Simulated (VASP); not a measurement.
Runs of VASP 6.6.1 on Cu2O. The structure is that of space group P4_2/nnm (No. 134), or close to it. The cells are those of the table. 

```tsv
cell	gap on the mesh (eV)	pressure (GPa)
a = 4.391, b = 4.391, c = 4.053 Å, 6 atoms	(b)	-4.0
a = 4.222, b = 4.222, c = 3.885 Å, 6 atoms	(a)	(c)
a = 3.885, b = 3.885, c = 4.222 Å, 6 atoms	none	33.3
a = 4.053, b = 4.053, c = 4.391 Å, 6 atoms	0.54	6.8
```

Alike in all rows: task single point; level PBEsol; potentials or basis VASP PAW PBE potentials, release 64 (Cu, O); no spin polarisation; k mesh 8 × 8 × 8; cutoff (eV) 520; smearing gaussian 0.05 eV.

**Question.** Estimate the missing entries.

**Answer.** (a) 0.26; (b) 0.35; (c) 14.0.

Caveats: the PAW data sets were made with another functional, which shifts forces and pressure a little; the cell stands under pressure (at least some runs); the cell stands under tension (at least some runs).

A k mesh can miss the band edges.

A gap of «none» marks levels without a gap at the run's occupations.

Cost: 4 timed runs behind this (PBEsol single point; inputs of 6 atoms) took 66 to 87 s of wall time each, on one MPI rank of Intel Xeon 6975P-C (Granite Rapids). Launch command: `mpirun -np 1 vasp_std > vasp.out`. The hosts were shared, so the times are rough.
